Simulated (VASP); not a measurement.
Here is a VASP 6.6.1 calculation.

INCAR

```
PREC = Accurate
ENCUT = 520
EDIFF = 1E-6
ISMEAR = 0
SIGMA = 0.1
LREAL = False
LASPH = True
NELM = 80
ALGO = Normal
ISIF = 2
LWAVE = False
LCHARG = False
GGA = PE
NBANDS = 31
```

Contents of KPOINTS:

```
Automatic mesh
0
Gamma
  4 4 2
```

Contents of POSCAR:

```
Al3GaAs4
1.0
    4.0744169531      0.0000000000      0.0000000000
    0.0000000000      4.0744169531      0.0000000000
    0.0000000000      0.0000000000     11.3413285581
Al Ga As
3 1 4
Direct
    0.5000000000      0.5000000000      0.2502746221
    0.0000000000      0.0000000000      0.5000000000
    0.5000000000      0.5000000000      0.7497253779
    0.0000000000      0.0000000000      0.0000000000
    0.5000000000      0.0000000000      0.3750978303
    0.0000000000      0.5000000000      0.6249021697
    0.5000000000      0.0000000000      0.8739419254
    0.0000000000      0.5000000000      0.1260580746
```

Potentials or basis: VASP PAW PBE potentials, release 64 (Al, Ga_d, As).

Run with:

```sh
$ cat potpaw_PBE.64/Al/POTCAR potpaw_PBE.64/Ga_d/POTCAR potpaw_PBE.64/As/POTCAR > POTCAR
$ mpirun -np 1 vasp_std > vasp.out
```

(1) What does it give for the band gap on the k mesh?

(2) What does it give for the largest force?

(3) Estimate the pressure.

## Answers

(1) 1.23 eV.

(2) 0.006 eV/Å.

(3) 0.3 GPa.

Run time: the PBE single point behind this (8 atoms in its input) took 36 s (wall time) on one MPI rank of AMD EPYC 9R45 (Zen 5). The host was shared with other jobs.
